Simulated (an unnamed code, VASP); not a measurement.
# C: VASP beside the unnamed code

```xyz
2
Lattice="0.0000 2.1341 3.3979 1.2328 0.0000 3.3979 1.2328 2.1341 0.0000" Properties=species:S:1:pos:R:3 pbc="T T T"
C     1.2328    0.8240    3.3979
C     1.2328    3.4442    3.3979
```

Alike in both runs: task single point; functional PBE; dispersion D3(BJ); k mesh 16 × 16 × 16; occupations gaussian, width 0.03 eV; no spin polarisation.

|  | VASP | unnamed code |
| --- | --- | --- |
| version | VASP 6.6.1 | unnamed code |
| potentials or method | VASP PAW PBE potentials, release 64 (C) | scalar-relativistic, plane waves, PAW |
| plane-wave cutoff (eV) | 520 | 520 |
| valence electrons in the cell | 8 | 8 |

|  | VASP | unnamed code | unnamed code less VASP |
| --- | --- | --- | --- |
| gap on the k mesh at the Fermi level (eV) | none | none | - |
| pressure (GPa) | 17.0 | 16.8 | -0.18 |
| traceless stress, the component that is largest in VASP (GPa) | 28.78 | 28.38 | -0.400 |
| rms of the force components (eV/Å) | 4.682 | 4.681 | -0.0005 |

Atom by atom the forces differ by 0.001 eV/Å (rms over components). A gap of «none» marks a metal or a gap that the smearing closes.

How long it took:

- unnamed code: 2.8 s of wall time on 1 thread of an AMD EPYC 9R45 (Zen 5), started by `dft run input.yaml --threads 1 --pin off --max-ram 2048MiB --backend cpu --events-out ev --progress --plain --runs-dir out`.

Each run was timed once on a host shared with other jobs, which can slow it. A time includes anything else that the run computed. The unnamed code was a development build. These times show the scale of the cost.
